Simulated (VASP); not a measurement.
A run of VASP 6.6.1 is set up as follows.

Contents of INCAR:

```
PREC     = Accurate       # precision mode
ENCUT    = 500            # plane-wave cutoff, eV
EDIFF    = 1E-6           # SCF threshold, eV
ISMEAR   = 0              # smearing method
SIGMA    = 0.001          # smearing width, eV
LREAL    = False          # projectors in reciprocal space
LASPH    = True           # aspherical terms in the spheres
NELM     = 120            # most SCF steps
ALGO     = Normal         # electronic algorithm
ISIF     = 2              # what is computed and relaxed
LWAVE    = False          # write WAVECAR
LCHARG   = False          # write CHGCAR
GGA      = PE             # functional
NBANDS   = 31             # bands
GGA_COMPAT= False
```

The input KPOINTS:

```
Automatic mesh
0
Gamma
  6 6 2
```

POSCAR

```
Si2Ge
1.0
    3.8989922119      0.0000000000      0.0000000000
   -1.9494961060      3.3766263047      0.0000000000
    0.0000000000      0.0000000000      9.5421657133
Si Ge
4 2
Direct
    0.6666666667      0.3333333333      0.5401940452
    0.3333333333      0.6666666667      0.2131019908
    0.3333333333      0.6666666667      0.4598059548
    0.6666666667      0.3333333333      0.7868980092
    0.0000000000      0.0000000000      0.8713401323
    0.0000000000      0.0000000000      0.1286598677
```

Potentials or basis: VASP PAW PBE potentials, release 64 (Si, Ge_d).

Run with:

```bash
$ cat potpaw_PBE.64/Si/POTCAR potpaw_PBE.64/Ge_d/POTCAR > POTCAR
$ mpirun -np 1 vasp_std > vasp.out
```

Question: What does it give for the band gap on the k mesh?

Answer: 0.70 eV (least direct gap 1.25 eV).

Question: Estimate the largest force.

Answer: 0.081 eV/Å.

Question: What does it give for the pressure?

Answer: 1.9 GPa.

Forces on the atoms (eV/Å):
```
Si   0.000  0.000 -0.014
Si   0.000  0.000  0.081
Si   0.000  0.000  0.014
Si   0.000  0.000 -0.081
Ge   0.000  0.000 -0.063
Ge   0.000  0.000  0.063
```

A k mesh can miss the band edges.

Cost: the PBE single point behind this (6 atoms in its input) took 40 s on one MPI rank of Intel Xeon (Emerald Rapids). The host was shared with other jobs.
